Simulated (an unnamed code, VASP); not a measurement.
# Sr2SO in VASP and in the unnamed code

The input POSCAR:

```
Sr2SO
1.0
    4.0432370000      0.0000000000      0.0000000000
    0.0000000000      4.0432370000      0.0000000000
    0.0000000000      0.0000000000      5.7180000000
Sr S O
2 1 1
Direct
    0.5000000000      0.5000000000      0.5000000000
    0.0000000000      0.0000000000      0.0000000000
    0.0000000000      0.0000000000      0.5000000000
    0.5000000000      0.5000000000      0.0000000000
```

The input INCAR.step1:

```
SYSTEM = Sr2SO
ALGO = Normal
EDIFF = 1E-5
ENCUT = 520
GGA = PE
ISIF = 2
ISMEAR = -1
LASPH = .True.
LREAL = .False.
LWAVE = .True.
NBANDS = 24
NELM = 80
PREC = Accurate
SIGMA = 0.05
```

File INCAR.step2:

```
SYSTEM = Sr2SO
AEXX = 0.25
ALGO = Normal
EDIFF = 1E-7
ENCUT = 520
GGA = PE
ISIF = 2
ISMEAR = -1
ISTART = 1
LASPH = .True.
LCHARG = .True.
LELF = .True.
LHFCALC = .True.
LREAL = .False.
LVHAR = .True.
LWAVE = .False.
NBANDS = 24
NELM = 80
PREC = Accurate
PRECFOCK = Normal
SIGMA = 0.05
```

The input KPOINTS:

```
k-points
0
Gamma
  4 4 3
  0 0 0
```

input.yaml

```yaml
crystal:
  lattice:
    - [4.043237, 0.0, 0.0]
    - [0.0, 4.043237, 0.0]
    - [0.0, 0.0, 5.718]
  atoms:
    - { symbol: Sr, position: [0.5, 0.5, 0.5] }
    - { symbol: Sr, position: [0.0, 0.0, 0.0] }
    - { symbol: S, position: [0.0, 0.0, 0.5] }
    - { symbol: O, position: [0.5, 0.5, 0.0] }
hamiltonian:
  xc: pbe0
  pseudopotentials: { kind: paw }
kpoints:
  mp_grid: { grid: [4, 4, 3] }
scf:
  occupations: { method: fermi_dirac, width: 0.05 }
  n_extra_bands: 10
output:
  forces: true
  stress: true
  eigenvalues: true
  dos: { projected: true, de: 0.05 }
```

Alike in both runs: functional PBE0; k mesh 4 × 4 × 3; occupations fermi-dirac, width 0.05 eV; no spin polarisation.

|  | VASP | unnamed code |
| --- | --- | --- |
| version | VASP 6.6.1 | unnamed code |
| potentials or method | VASP PAW PBE potentials, release 64 (Sr_sv, S, O) | unnamed-code PAW |
| plane-wave cutoff (eV) | 520 | 420 |
| valence electrons in the cell | 32 | 32 |
| task | single point | projected density of states |

```csv
,VASP,unnamed code,unnamed code less VASP
gap on the k mesh at the Fermi level (eV),4.14,4.15,+0.009
least direct gap on the mesh (eV),4.14,4.15,+0.009
pressure (GPa),-1.1,-1.2,-0.13
"traceless stress, the component that is largest in VASP (GPa)",0.09,0.09,-0.002
```

With one functional, cell and mesh, what is left measures potentials, basis and numerics.

Noted on the unnamed code's run: odd divisions of the mesh miss points on the zone boundary, where band edges often lie, so the gap on the mesh can be too wide.

Time and hardware:

|  | VASP | unnamed code |
| --- | --- | --- |
| wall time | not given | 24 s |
| run on | 1 core | 2 threads |
| processor | Intel Xeon 8259CL | Arm Neoverse V1 |
| launch command | `mpirun -np 1 vasp_std > vasp.out` | `dft run input.yaml --threads 2 --pin off --max-ram 5632MiB --backend cpu --events-out ev --progress --plain --runs-dir out` |

Each time is that of a single run on a shared host, so it is rough. A time includes anything else that the run computed. The unnamed code was a development build. These times show the scale of the cost.
